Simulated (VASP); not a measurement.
# CdTe (Cmcm) in VASP: further runs

CdTe is run at these levels: PBE; tasks: electric field gradients.

Program: VASP 6.6.1. These are calculated values, not measurements. Logs are shortened: lines on timing, memory, paths and dates and some standing lists are left out, and cuts for length are marked.

## 1. The cell of the first run

The structure is orthorhombic, space group Cmcm (No. 63). Conventional cell: a = 6.251 Å, b = 6.311 Å, c = 6.210 Å, α = 90.00°, β = 90.00°, γ = 90.00°. Cd (site symmetry m2m) has 6 Te at 3.09 to 3.22 Å and 2 Cd at 4.19 Å within 4.2 Å. Within 4.1 Å of Te (site symmetry m2m) lie 6 Cd at 3.09 to 3.22 Å.

## 2. Electric field gradients, PBE (30.62 Å³/atom)

INCAR

```
PREC = Accurate ; ENCUT = 520
EDIFF = 1E-8 ; ISMEAR = -1
SIGMA = 0.05 ; LREAL = F
LASPH = T ; NELM = 80
ALGO = Normal ; ISIF = 2
LWAVE = F ; LCHARG = F
GGA = PE ; LEFG = T
NBANDS = 26
```

KPOINTS

```
regular mesh
0
Gamma
  9 9 6
```

POSCAR

```
CdTe
1.0
    3.1254100081     -3.1553030168      0.0000000000
    3.1254100081      3.1553030168      0.0000000000
    0.0000000000      0.0000000000      6.2101068761
Cd Te
2 2
Direct
    0.2770300000      0.7229700000      0.7500000000
    0.7229700000      0.2770300000      0.2500000000
    0.7661370000      0.2338630000      0.7500000000
    0.2338630000      0.7661370000      0.2500000000
```

Potentials or basis: VASP PAW PBE potentials, release 64 (Cd, Te).

Run with:

```bash
$ cat potpaw_PBE.64/Cd/POTCAR potpaw_PBE.64/Te/POTCAR > POTCAR
$ mpirun -np 1 vasp_std > vasp.out
```

OUTCAR:

```text
PREC = Accurate
   ENCUT = 520
   EDIFF = 1E-8
   ISMEAR = -1
   LREAL = F
   LASPH = T
   NELM = 80
   ISIF = 2
   GGA = PE

 ion  position               nearest neighbor table
   1  0.277  0.723  0.750-   3 3.09   4 3.12   4 3.12   3 3.13   3 3.13   3 3.22
   2  0.723  0.277  0.250-   4 3.09   3 3.12   3 3.12   4 3.13   4 3.13   4 3.22
   3  0.766  0.234  0.750-   1 3.09   2 3.12   2 3.12   1 3.13   1 3.13   1 3.22
   4  0.234  0.766  0.250-   2 3.09   1 3.12   1 3.12   2 3.13   2 3.13   2 3.22

  LATTYP: Found a base centered orthorhombic cell.
 ALAT       =     6.2508200162
 B/A-ratio  =     1.0095645079
 C/A-ratio  =     0.9934867521

  Lattice vectors:

 A1 = (   3.1254100081,  -3.1553030168,   0.0000000000)
 A2 = (   3.1254100081,   3.1553030168,   0.0000000000)
 A3 = (   0.0000000000,   0.0000000000,   6.2101068761)

Analysis of symmetry for initial positions (statically):
=====================================================================
 Subroutine PRICEL returns:
 Original cell was already a primitive cell.

 Routine SETGRP: Setting up the symmetry group for a
 base centered orthorhombic supercell.

 Subroutine GETGRP returns: Found  8 space group operations
 (whereof  4 operations were pure point group operations)
 out of a pool of  8 trial point group operations.

The static configuration has the point symmetry C_2h.
 The point group associated with its full space group is D_2h.

Analysis of symmetry for dynamics (positions and initial velocities):
=====================================================================
 Subroutine PRICEL returns:
 Original cell was already a primitive cell.

 Routine SETGRP: Setting up the symmetry group for a
 base centered orthorhombic supercell.

 Subroutine GETGRP returns: Found  8 space group operations
 (whereof  4 operations were pure point group operations)
 out of a pool of  8 trial point group operations.

The dynamic configuration has the point symmetry C_2h.
 The point group associated with its full space group is D_2h.

 Subroutine INISYM returns: Found  8 space group operations
 (whereof  4 operations are pure point group operations),
 and found     1 'primitive' translations

----------------------------------------------------------------------------------------

                                     Primitive cell

  volume of cell :     122.4834

  direct lattice vectors                    reciprocal lattice vectors
     3.125410008 -3.155303017  0.000000000     0.159979010 -0.158463386  0.000000000
     3.125410008  3.155303017  0.000000000     0.159979010  0.158463386  0.000000000
     0.000000000  0.000000000  6.210106876     0.000000000  0.000000000  0.161027824

  length of vectors
     4.441185072  4.441185072  6.210106876     0.225175328  0.225175328  0.161027824

  position of ions in fractional coordinates (direct lattice)
     0.277030000  0.722970000  0.750000000
     0.722970000  0.277030000  0.250000000
     0.766137000  0.233863000  0.750000000
     0.233863000  0.766137000  0.250000000

  ion indices of the primitive-cell ions
   primitive index   ion index
                 1           1
                 2           2
                 3           3
                 4           4

----------------------------------------------------------------------------------------

 KPOINTS: regular mesh

Automatic generation of k-mesh.
 Grid dimensions read from file:
 generate k-points for:    9    9    6

 Generating k-lattice:

  Cartesian coordinates                     Fractional coordinates (reciprocal lattice)
     0.017775446 -0.017607043  0.000000000     0.111111111 -0.000000000  0.000000000
     0.017775446  0.017607043  0.000000000    -0.000000000  0.111111111  0.000000000
     0.000000000  0.000000000  0.026837971     0.000000000  0.000000000  0.166666667

  Length of vectors
     0.025019481  0.025019481  0.026837971

  Shift w.r.t. Gamma in fractional coordinates (k-lattice)
     0.000000000  0.000000000  0.000000000

 Subroutine IBZKPT returns following result:
 ===========================================

 Found    100 irreducible k-points:

 Following reciprocal coordinates:
            Coordinates               Weight
  0.000000  0.000000  0.000000      1.000000
  0.111111  0.000000  0.000000      4.000000
  0.222222  0.000000  0.000000      4.000000
  0.333333  0.000000  0.000000      4.000000
  0.444444  0.000000  0.000000      4.000000
  0.111111  0.111111  0.000000      2.000000
[... 16 lines left out ...]
 -0.333333  0.333333  0.000000      2.000000
  0.444444  0.444444  0.000000      2.000000
 [... further k-points ...]
   k-points           NKPTS =    100   k-points in BZ     NKDIM =    100   number of bands    NBANDS=     26
   number of dos      NEDOS =    301   number of ions     NIONS =      4
   total plane-waves  NPLWV =  62208
   dimension x,y,z NGX =    36 NGY =   36 NGZ =   48
   dimension x,y,z NGXF=    72 NGYF=   72 NGZF=   96
   ions per type =               2   2
   NGX,Y,Z   is equivalent  to a cutoff of  13.48, 13.48, 12.85 a.u.
   NGXF,Y,Z  is equivalent  to a cutoff of  26.95, 26.95, 25.70 a.u.
 SYSTEM =  unknown system
   PREC   = accura    normal or accurate (medium, high low for compatibility)
   ISTART =      0    job   : 0-new  1-cont  2-samecut
   ICHARG =      2    charge: 1-file 2-atom 10-const
   ISPIN  =      1    spin polarized calculation?
   LNONCOLLINEAR =      F non collinear calculations
   LSORBIT =      F    spin-orbit coupling
   LASPH  =      T    aspherical Exc in radial PAW
   ENCUT  =  520.0 eV  38.22 Ry    6.18 a.u.   8.26  8.26 11.55*2*pi/ulx,y,z
   NELM   =     80;   NELMIN=  2; NELMDL= -5     # of ELM steps
   EDIFF  = 0.1E-07   stopping-criterion for ELM
   LREAL  =      F    real-space projection
   EDIFFG = 0.1E-06   stopping-criterion for IOM
   NSW    =      0    number of steps for IOM
   IBRION =     -1    ionic relax: 0-MD 1-quasi-New 2-CG
   NFREE  =      0    steps in history (QN), initial steepest desc. (CG)
   ISIF   =      2    stress and relaxation
   ISYM   =      2    0-nonsym 1-usesym 2-fastsym
   POTIM  = 0.5000    time-step for ionic-motion
   TEBEG  =    0.0;   TEEND  =   0.0 temperature during run
   PSTRESS=    0.0 pullay stress
   NELECT =      36.0000    total number of electrons
   NUPDOWN=      -1.0000    fix difference up-down
   EMIN   =  10.00;   EMAX   =-10.00  energy-range for DOS
   EFERMI =   0.00;   METHOD = LEGACY
   ISMEAR =    -1;   SIGMA  =   0.05  broadening in eV -4-tet -1-fermi 0-gaus
   EFERMI_NEDOS =   21; number of points for ismear=-14 and -15
   IALGO  =     38    algorithm
   IMIX   =      4    mixing-type and parameters
     AMIX     =   0.40;   BMIX     =  1.00
     AMIX_MAG =   1.60;   BMIX_MAG =  1.00
  volume/ion in A,a.u.               =      30.62       206.64
  Fermi-wavevector in a.u.,A,eV,Ry     =   1.088470  2.056911 16.119744  1.184768
  Thomas-Fermi vector in A             =   2.224653
   LORBIT       =      0    0 simple, 1 ext, 2 COOP (PROOUT), +10 PAW based schemes
   GGA     = PE    functional components
   LHFCALC =     F    Hartree Fock is set to
   AEXX    =    0.0000 exact exchange contribution
   IVDW    =     0    specifies the selected vdW correction
   LEPSILON=     F    determine dielectric tensor
   LRPA    =     F    only Hartree local field effects (RPA)
 non-spin polarized calculation
  energy-cutoff  :      520.00
  volume of cell :      122.48
 maximum number of plane-waves:      3323
 NGX is ok and might be reduce to    36

 number of electron      36.0000005 magnetization

 Free energy of the ion-electron system (eV)
  ---------------------------------------------------
  ext. energy  EPLUGINS =         0.00000000
  ---------------------------------------------------
  free energy    TOTEN  =        -8.83785804 eV

  energy without entropy =       -8.81925421  energy(sigma->0) =       -8.82855613

 E-fermi :   3.1944     XC(G=0):  -9.3782

 val. band max:        3.1929359248   @ k =   0.3333   0.0000   0.1667
 cond. band min:       3.2415118404   @ k =   0.3333   0.0000   0.0000
 fundamental gap:      0.0485759156
 Fermi energy:         3.1944056895

 k-point     1 :       0.0000    0.0000    0.0000
  band No.  band energies     occupation
      1      -7.9411      2.00000
      2      -7.2278      2.00000
      3      -4.9480      2.00000
      4      -4.9402      2.00000
      5      -4.9278      2.00000
      6      -4.9074      2.00000
[... 18 lines left out ...]
     25      10.6347      0.00000
     26      10.7746      0.00000

 k-point     2 :       0.1111    0.0000    0.0000
  band No.  band energies     occupation
      1      -7.8858      2.00000
      2      -7.2038      2.00000
      3      -4.9495      2.00000
      4      -4.9424      2.00000
      5      -4.9349      2.00000
      6      -4.9097      2.00000
[... 18 lines left out ...]
     25      10.2624      0.00000
     26      10.8603      0.00000

 k-point     3 :       0.2222    0.0000    0.0000
  band No.  band energies     occupation
      1      -7.7303      2.00000
      2      -7.1467      2.00000
      3      -4.9752      2.00000
      4      -4.9615      2.00000
      5      -4.9337      2.00000
      6      -4.9265      2.00000
[... 18 lines left out ...]
     25      10.1483      0.00000
     26      10.4552      0.00000

 k-point     4 :       0.3333    0.0000    0.0000
  band No.  band energies     occupation
      1      -7.5106      2.00000
      2      -7.1007      2.00000
      3      -5.0044      2.00000
      4      -4.9955      2.00000
      5      -4.9496      2.00000
      6      -4.9166      2.00000
[... 18 lines left out ...]
     25       9.0863      0.00000
     26      10.5530      0.00000
[... 496 lines left out ...]
      1      -7.2826      2.00000
      2      -7.1960      2.00000
      3      -4.9466      2.00000
      4      -4.9389      2.00000
      5      -4.9265      2.00000
      6      -4.9063      2.00000
[... 18 lines left out ...]
     25      11.4670      0.00000
     26      11.6822      0.00000

 k-point    23 :      -0.3333    0.3333    0.0000
  band No.  band energies     occupation
      1      -7.3592      2.00000
      2      -7.1547      2.00000
      3      -4.9521      2.00000
      4      -4.9403      2.00000
      5      -4.9274      2.00000
      6      -4.9042      2.00000
[... 18 lines left out ...]
     25      10.9253      0.00000
     26      11.0885      0.00000

 k-point    24 :       0.4444    0.4444    0.0000
  band No.  band energies     occupation
      1      -7.2545      2.00000
      2      -7.2339      2.00000
      3      -4.9555      2.00000
      4      -4.9476      2.00000
      5      -4.9053      2.00000
      6      -4.8923      2.00000
[... 18 lines left out ...]
     25      11.9848      0.00000
     26      12.0904      0.00000

 [... further k-points ...]

------------------------ aborting loop because EDIFF is reached ----------------------------------------

  FORCE on cell =-STRESS in cart. coord.  units (eV):
  Direction    XX          YY          ZZ          XY          YZ          ZX
  --------------------------------------------------------------------------------------
  -------------------------------------------------------------------------------------
  Total       -1.9137046     -1.9061608     -1.7232028      0.0000000     -0.0000000      0.0000000
  in kB      -25.0327374    -24.9340586    -22.5408258      0.0000000     -0.0000000      0.0000000
  external PRESSURE =     -24.1692073 kB  Pullay stress =       0.0000000 kB

 VOLUME and BASIS-vectors are now :
 -----------------------------------------------------------------------------
  energy-cutoff  :      520.00
  volume of cell :      122.48
      direct lattice vectors                 reciprocal lattice vectors
     3.125410008 -3.155303017  0.000000000     0.159979010 -0.158463386  0.000000000
     3.125410008  3.155303017  0.000000000     0.159979010  0.158463386  0.000000000
     0.000000000  0.000000000  6.210106876     0.000000000  0.000000000  0.161027824

 POSITION                                       TOTAL-FORCE (eV/Angst)
 -----------------------------------------------------------------------------------
      3.12541      1.40708      4.65758         0.000000      0.014219     -0.000000
      3.12541     -1.40708      1.55253         0.000000     -0.014219      0.000000
      3.12541     -1.67949      4.65758         0.000000      0.083370     -0.000000
      3.12541      1.67949      1.55253         0.000000     -0.083370      0.000000
 -----------------------------------------------------------------------------------
    total drift:                               -0.000000     -0.000000      0.000000

  FREE ENERGIE OF THE ION-ELECTRON SYSTEM (eV)
  ---------------------------------------------------
  free  energy   TOTEN  =        -8.8378580399 eV

  energy  without entropy=       -8.8192542149  energy(sigma->0) =       -8.82855613

 Electric field gradients (V/A^2)
---------------------------------------------------------------------
 ion       V_xx      V_yy      V_zz      V_xy      V_xz      V_yz
---------------------------------------------------------------------
   1      -0.464     4.651    -4.188    -0.000     0.000    -0.000
   2      -0.464     4.651    -4.188     0.000    -0.000     0.000
   3       6.048    -9.643     3.595    -0.000    -0.000     0.000
   4       6.048    -9.643     3.595     0.000    -0.000    -0.000
---------------------------------------------------------------------

 Electric field gradients after diagonalization (V/A^2)
 (convention: |V_zz| > |V_xx| > |V_yy|)
----------------------------------------------------------------------
 ion       V_xx      V_yy      V_zz     asymmetry (V_yy - V_xx)/ V_zz
----------------------------------------------------------------------
   1      -4.188    -0.464     4.651       0.801
   2      -4.188    -0.464     4.651       0.801
   3       6.048     3.595    -9.643       0.254
   4       6.048     3.595    -9.643       0.254
----------------------------------------------------------------------

           NMR quadrupolar parameters

 Cq : quadrupolar parameter    Cq=e*Q*V_zz/h
 eta: asymmetry parameters     (V_yy - V_xx)/ V_zz
 Q  : nuclear electric quadrupole moment in mb (millibarn)
----------------------------------------------------------------------
 ion       Cq(MHz)       eta       Q (mb)
----------------------------------------------------------------------
   1       0.011       0.801       1.000
   2       0.011       0.801       1.000
   3      -0.023       0.254       1.000
   4      -0.023       0.254       1.000
----------------------------------------------------------------------
```

It took 3.9 min on 1 thread of AMD EPYC 9R14 (Zen 4), shared host; peak memory 0.4 GiB.

Results:

| Item | Value |
| --- | --- |
| Free energy | -8.8379 eV |
| Pressure | -2.4 GPa |
| Largest force | 0.083 eV/Å |
| Band gap on the k mesh | zero (bands 18 and 19 overlap by 1.10 eV) |
| Largest electric field gradient by atom | Cd +4.7; Te -9.6 V/Å² |

Forces on the atoms (eV/Å):
```
Cd   0.000  0.014  0.000
Cd   0.000 -0.014  0.000
Te   0.000  0.083  0.000
Te   0.000 -0.083  0.000
```

Stress tensor (GPa, compression positive):
```
-2.50  0.00  0.00
 0.00 -2.49  0.00
 0.00  0.00 -2.25
```

Electric field gradients, principal values (V/Å²):
| atom | least | middle | greatest (by size) |
| --- | --- | --- | --- |
| 1 Cd | -0.464 | -4.188 | 4.651 |
| 2 Cd | -0.464 | -4.188 | 4.651 |
| 3 Te | 3.595 | 6.048 | -9.643 |
| 4 Te | 3.595 | 6.048 | -9.643 |

Caveat: without QUAD_EFG the Cq values of the log hold for a quadrupole moment of 1 mb, not for the nuclei; spin-orbit coupling is left out, which moves the levels of the heavy elements.

## 3. Electric field gradients, PBE (30.62 Å³/atom)

INCAR

```
SYSTEM = CdTe
PREC = Accurate ; ENCUT = 520
EDIFF = 1E-8 ; ISMEAR = -1
SIGMA = 0.05 ; LREAL = .FALSE.
LASPH = .TRUE. ; NELM = 60
ALGO = Normal ; ISIF = 2
LWAVE = .FALSE. ; LCHARG = .FALSE.
GGA = PE ; LEFG = .TRUE.
NBANDS = 26
```

KPOINTS

```
regular mesh
0
G
  9 9 6
  0 0 0
```

POSCAR is that of step 2.

Potentials or basis: VASP PAW PBE potentials, release 64 (Cd, Te).

Run with:

```bash
$ cat potpaw_PBE.64/Cd/POTCAR potpaw_PBE.64/Te/POTCAR > POTCAR
$ mpirun -np 1 vasp_std > vasp.out
```

OUTCAR:

```text
SYSTEM = CdTe
   PREC = Accurate
   ENCUT = 520
   EDIFF = 1E-8
   ISMEAR = -1
   LREAL = .FALSE.
   LASPH = .TRUE.
   NELM = 60
   ISIF = 2
   GGA = PE

 ion  position               nearest neighbor table
   1  0.277  0.723  0.750-   3 3.09   4 3.12   4 3.12   3 3.13   3 3.13   3 3.22
   2  0.723  0.277  0.250-   4 3.09   3 3.12   3 3.12   4 3.13   4 3.13   4 3.22
   3  0.766  0.234  0.750-   1 3.09   2 3.12   2 3.12   1 3.13   1 3.13   1 3.22
   4  0.234  0.766  0.250-   2 3.09   1 3.12   1 3.12   2 3.13   2 3.13   2 3.22

  LATTYP: Found a base centered orthorhombic cell.
 ALAT       =     6.2508200162
 B/A-ratio  =     1.0095645079
 C/A-ratio  =     0.9934867521

  Lattice vectors:
[... 926 lines left out ...]
 ion       V_xx      V_yy      V_zz      V_xy      V_xz      V_yz
---------------------------------------------------------------------
   1      -0.464     4.651    -4.188    -0.000     0.000    -0.000
   2      -0.464     4.651    -4.188     0.000    -0.000     0.000
   3       6.048    -9.643     3.595    -0.000    -0.000     0.000
   4       6.048    -9.643     3.595     0.000    -0.000    -0.000
---------------------------------------------------------------------

 Electric field gradients after diagonalization (V/A^2)
 (convention: |V_zz| > |V_xx| > |V_yy|)
----------------------------------------------------------------------
 ion       V_xx      V_yy      V_zz     asymmetry (V_yy - V_xx)/ V_zz
----------------------------------------------------------------------
   1      -4.188    -0.464     4.651       0.801
   2      -4.188    -0.464     4.651       0.801
   3       6.048     3.595    -9.643       0.254
   4       6.048     3.595    -9.643       0.254
----------------------------------------------------------------------

           NMR quadrupolar parameters

 Cq : quadrupolar parameter    Cq=e*Q*V_zz/h
 eta: asymmetry parameters     (V_yy - V_xx)/ V_zz
 Q  : nuclear electric quadrupole moment in mb (millibarn)
----------------------------------------------------------------------
 ion       Cq(MHz)       eta       Q (mb)
----------------------------------------------------------------------
   1       0.011       0.801       1.000
   2       0.011       0.801       1.000
   3      -0.023       0.254       1.000
   4      -0.023       0.254       1.000
----------------------------------------------------------------------
```

OSZICAR:

```text
N       E                     dE             d eps       ncg     rms          rms(c)
DAV:   1     0.219495613755E+03    0.21950E+03   -0.16293E+04  5200   0.122E+03
DAV:   2     0.119068946820E+01   -0.21830E+03   -0.21113E+03  5730   0.291E+02
DAV:   3    -0.927064500096E+01   -0.10461E+02   -0.10345E+02  6158   0.638E+01
DAV:   4    -0.938880418066E+01   -0.11816E+00   -0.11807E+00  6386   0.584E+00
[... 11 lines left out ...]
DAV:  16    -0.883785792772E+01   -0.66098E-07   -0.10600E-08  3732   0.661E-04    0.491E-03
DAV:  17    -0.883785809044E+01   -0.16272E-06   -0.93895E-08  5318   0.137E-03    0.108E-03
DAV:  18    -0.883785807900E+01    0.11441E-07   -0.74842E-09  2774   0.497E-04    0.772E-04
DAV:  19    -0.883785804792E+01    0.31084E-07   -0.15243E-09  2722   0.162E-04    0.110E-04
DAV:  20    -0.883785803988E+01    0.80363E-08   -0.33292E-10  2706   0.996E-05
   1 F= -.88378580E+01 E0= -.88285561E+01  d E =-.186038E-01
```

It took 4.2 min on 1 thread of AMD EPYC 9R14 (Zen 4), shared host; peak memory 0.4 GiB.

What came out:

- Free energy: -8.8379 eV
- Pressure: -2.4 GPa
- Largest force: 0.083 eV/Å
- Band gap on the k mesh: zero (bands 18 and 19 overlap by 1.10 eV)
- Largest electric field gradient by atom: Cd +4.7; Te -9.6 V/Å²

Forces on the atoms (eV/Å):
```
Cd   0.000  0.014  0.000
Cd   0.000 -0.014  0.000
Te   0.000  0.083  0.000
Te   0.000 -0.083  0.000
```

Electric field gradients, principal values (V/Å²):
| atom | least | middle | greatest (by size) |
| --- | --- | --- | --- |
| 1 Cd | -0.464 | -4.188 | 4.651 |
| 2 Cd | -0.464 | -4.188 | 4.651 |
| 3 Te | 3.595 | 6.048 | -9.643 |
| 4 Te | 3.595 | 6.048 | -9.643 |

Caveat: without QUAD_EFG the Cq values of the log hold for a quadrupole moment of 1 mb, not for the nuclei; spin-orbit coupling is left out, which moves the levels of the heavy elements.

The gap in the log of VASP goes by the Fermi energy; the results here count the filled bands.